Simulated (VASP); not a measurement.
VN2: single point with PBE+D3(BJ)

VN2:

```
CELL_PARAMETERS angstrom
-2.13757 2.13757 2.45944
2.13757 -2.13757 2.45944
2.13757 2.13757 -2.45944
ATOMIC_POSITIONS crystal
V 0.25000 0.25000 0.00000
V 0.75000 0.75000 0.00000
N 0.11420 0.61420 0.72841
N 0.61420 0.88580 0.50000
N 0.88580 0.38580 0.27159
N 0.38580 0.11420 0.50000
```

```yaml
Program: VASP 6.6.1
Task: single point
Functional: PBE
Dispersion: D3(BJ)
Potentials_or_basis: VASP PAW PBE potentials, release 64 (V_sv, N)
Cutoff: 520 eV
k_mesh: 12 × 12 × 12
Occupations: gaussian, width 0.1 eV
Spin: no spin polarisation
```

* Pressure: 0.8 GPa
* Largest force: 0.044 eV/Å
* Band gap on the k mesh: zero (bands 23 and 24 overlap by 0.41 eV)
* Dispersion energy per atom: -0.372 eV

Forces in eV/Å, atoms in the order of the input:
```
V    0.000  0.000  0.000
V    0.000  0.000  0.000
N    0.031  0.031  0.000
N   -0.031  0.031  0.000
N   -0.031 -0.031  0.000
N    0.031 -0.031  0.000
```

Stress tensor (GPa, compression positive):
```
0.83 0.00 0.00
0.00 0.83 0.00
0.00 0.00 0.61
```

Levels at points of the mesh, in eV from the Fermi level:
```csv
k point,band 19,band 20,band 21,band 22,band 23,band 24,band 25,band 26,band 27,band 28
"(0.00, 0.00, 0.00)",-3.30,-3.04,-2.77,-2.65,-2.65,0.77,0.98,0.98,1.38,2.01
"(0.50, 0.00, 0.00)",-3.47,-3.47,-3.24,-3.24,0.15,0.15,0.76,0.76,1.09,1.09
"(0.50, 0.50, 0.00)",-5.05,-4.69,-2.87,-2.70,-1.39,0.00,0.86,1.13,1.92,2.24
"(0.50, 0.50, 0.50)",-4.80,-2.13,-2.13,-0.29,-0.23,-0.12,-0.04,0.01,1.95,1.95
```

Wall time 3 min on 1 thread of AMD EPYC 7R13 Processor (Zen 3) (shared host), peak memory 0.29 GiB.

Caveat: the run has no spin polarisation. With open d or f shells a metallic result of PBE can be an artefact of self-interaction; +U or a hybrid may open a gap.
